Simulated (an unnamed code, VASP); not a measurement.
# One calculation of CdSnO2, two programs

File INCAR:

```
PREC = Accurate
ENCUT = 600
EDIFF = 1E-7
ISMEAR = 0
SIGMA = 0.1
LREAL = False
LASPH = True
NELM = 100
ALGO = Normal
ISIF = 3
LWAVE = False
LCHARG = False
GGA = PE
IBRION = 2
NSW = 100
EDIFFG = -0.01
```

KPOINTS

```
regular mesh
0
Gamma
  10 10 16
```

Contents of POSCAR:

```
CdSnO2
1.0
    4.6040922800      0.0000000000      0.0000000000
    0.0000000000      4.6040922800      0.0000000000
    0.0000000000      0.0000000000      2.7122839900
Cd Sn O
1 1 2
Direct
    0.5000000000      0.5000000000      0.5000000000
    0.0000000000      0.0000000000      0.0000000000
    0.5000000000      0.0000000000      0.0000000000
    0.0000000000      0.5000000000      0.0000000000
```

Input for the unnamed code:

```yaml
crystal:
  lattice:
    - [4.60409228, 0.0, 0.0]
    - [0.0, 4.60409228, 0.0]
    - [0.0, 0.0, 2.71228399]
  atoms:
    - { symbol: Cd, position: [0.5, 0.5, 0.5] }
    - { symbol: Sn, position: [0.0, 0.0, 0.0] }
    - { symbol: O, position: [0.5, 0.0, 0.0] }
    - { symbol: O, position: [0.0, 0.5, 0.0] }
basis:
  ecutwfc: 420
kpoints:
  mp_grid: { grid: [10, 10, 16] }
hamiltonian:
  xc: pbe
scf:
  occupations: { method: gaussian, width: 0.1 }
output:
  forces: true
  stress: true
  eigenvalues: true
  write_density: true
  write_potential: true
  elf: true
  volumetric_format: npy
relax:
  adjacent_minimum: "off"
  f_tol: 0.01
  max_steps: 80
  cell: { stress_tol: 0.05 }
```

Alike in both runs: task relaxation of cell and atoms; functional PBE; k mesh 10 × 10 × 16; occupations gaussian, width 0.1 eV; no spin polarisation.

|  | VASP | unnamed code |
| --- | --- | --- |
| version | VASP 6.6.1 | unnamed code |
| potentials or method | VASP PAW PBE potentials, release 64 (Cd, Sn_d, O) | scalar-relativistic, plane waves, PAW |
| plane-wave cutoff (eV) | 600 | 420 |
| valence electrons in the cell | 38 | 46 |

```csv
,VASP,unnamed code,unnamed code less VASP
"gap on the k mesh at the Fermi level, each at its own relaxed structure (eV)",none,none,-
relaxed volume (Å³/atom),14.69,14.66,-0.033
relaxed length of the cell vector where the two differ most in proportion (Å),4.378,4.373,-0.0045
```

A gap of «none» marks a metal or a gap that the smearing closes. VASP's potentials hold 38 valence electrons a cell and the unnamed code's 46, so a difference there can come from the potentials and not from the codes.

Run times:

- unnamed code: 228 s of wall time on 1 thread of an Intel Xeon Platinum 8259CL (Skylake/Cascade Lake), started by `dft run input.yaml --threads 1 --pin off --max-ram 2048MiB --backend cpu --events-out ev --progress --plain --runs-dir out`.

Each run was timed once on a host shared with other jobs, which can slow it. The unnamed code's time covers its whole relaxation, of 11 steps. The unnamed code was a development build.
